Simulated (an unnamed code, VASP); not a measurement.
# MgSe: VASP beside the unnamed code

```
CELL_PARAMETERS angstrom
0.00000 2.93563 2.93563
2.93563 0.00000 2.93563
2.93563 2.93563 0.00000
ATOMIC_POSITIONS crystal
Mg 0.00000 0.00000 0.00000
Se 0.25000 0.25000 0.25000
```

Alike in both runs: task single point; functional LDA; k mesh 8 × 8 × 8; occupations gaussian, width 0.02 eV; no spin polarisation.

|  | VASP | unnamed code |
| --- | --- | --- |
| version | VASP 6.6.1 | unnamed code |
| potentials or method | VASP PAW LDA potentials, release 64 (Mg, Se), cutoff 600 eV | scalar-relativistic, plane waves, PAW |
| valence electrons in the cell | 8 | 26 |

The unnamed code gave:

```
gap on the k mesh at the Fermi level (eV) : 2.55
least direct gap on the mesh (eV)         : 2.55
pressure (GPa)                            : 0.0
```

**Question.** What did VASP give for the same quantities?

**Answer.** gap on the k mesh at the Fermi level (eV): 2.57; least direct gap on the mesh (eV): 2.57; pressure (GPa): -0.2.

LDA's correlation is that of Perdew and Zunger in VASP and of Perdew and Wang (1992) in the unnamed code. VASP's potentials hold 8 valence electrons a cell and the unnamed code's 26, so a difference there can come from the potentials and not from the codes.

How long it took:

- unnamed code: 0.9 s of wall time on 4 threads of an Intel Xeon Platinum 8488C (Sapphire Rapids), started by `dft run input.yaml --threads 4 --pin off --max-ram 10240MiB --backend cpu --events-out ev --progress --plain --runs-dir out`.

Each run was timed once on a host shared with other jobs, which can slow it. A time includes anything else that the run computed. The unnamed code was a development build.
